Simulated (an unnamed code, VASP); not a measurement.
Si in VASP and in the unnamed code

Contents of INCAR:

```
PREC = Accurate
ENCUT = 520
EDIFF = 1E-7
ISMEAR = 0
SIGMA = 0.15
LREAL = False
LASPH = True
NELM = 100
ALGO = Normal
ISIF = 2
LWAVE = False
LCHARG = False
NBANDS = 16
```

Contents of KPOINTS:

```
regular mesh
0
Gamma
  16 16 16
```

File POSCAR:

```
Si
1.0
    0.0000000000      2.6836238889      4.4653963484
    2.4653280607      0.0000000000      4.4653963484
    2.4653280607      2.6836238889      0.0000000000
Si
4
Direct
    0.7297169282      0.2702830718      0.7297169282
    0.2702830718      0.7297169282      0.2702830718
    0.7744251954      0.7744251954      0.2255748046
    0.2255748046      0.2255748046      0.7744251954
```

Input for the unnamed code:

```yaml
crystal:
  lattice:
    - [0.0, 2.6836238889, 4.4653963484]
    - [2.4653280607, 0.0, 4.4653963484]
    - [2.4653280607, 2.6836238889, 0.0]
  atoms:
    - { symbol: Si, position: [0.7297169282, 0.2702830718, 0.7297169282] }
    - { symbol: Si, position: [0.2702830718, 0.7297169282, 0.2702830718] }
    - { symbol: Si, position: [0.7744251954, 0.7744251954, 0.2255748046] }
    - { symbol: Si, position: [0.2255748046, 0.2255748046, 0.7744251954] }
basis:
  ecutwfc: 420
kpoints:
  mp_grid: { grid: [16, 16, 16] }
hamiltonian:
  xc: lda
scf:
  occupations: { method: gaussian, width: 0.15 }
output:
  forces: true
  stress: true
  eigenvalues: true
```

Alike in both runs: task single point; functional LDA; k mesh 16 × 16 × 16; occupations gaussian, width 0.15 eV; no spin polarisation.

```csv
,VASP,unnamed code
version,VASP 6.6.1,unnamed code
potentials or method,"VASP PAW LDA potentials, release 64 (Si)","scalar-relativistic, plane waves, PAW"
plane-wave cutoff (eV),520,420
valence electrons in the cell,16,16
```

```csv
,VASP,unnamed code,unnamed code less VASP
gap on the k mesh at the Fermi level (eV),none,none,-
pressure (GPa),-0.1,-0.2,-0.08
"traceless stress, the component that is largest in VASP (GPa)",3.44,3.44,+0.002
rms of the force components (eV/Å),0.081,0.080,-0.0008
```

LDA's correlation is that of Perdew and Zunger in VASP and of Perdew and Wang (1992) in the unnamed code. Atom by atom the forces differ by 0.001 eV/Å (rms over components). A gap of «none» marks a metal or a gap that the smearing closes.

How long it took:

|  | VASP | unnamed code |
| --- | --- | --- |
| wall time | not given | 27 s |
| run on | 1 core | 1 thread |
| processor | Intel Xeon Platinum 8375C (Ice Lake) | Intel Xeon Platinum 8259CL (Skylake/Cascade Lake) |
| launch command | `mpirun -np 1 vasp_std > vasp.out` | `dft run input.yaml --threads 1 --pin off --max-ram 2560MiB --backend cpu --events-out ev --progress --plain --runs-dir out` |

Each time is that of a single run on a shared host, so it is rough. A time includes anything else that the run computed. The unnamed code was a development build.
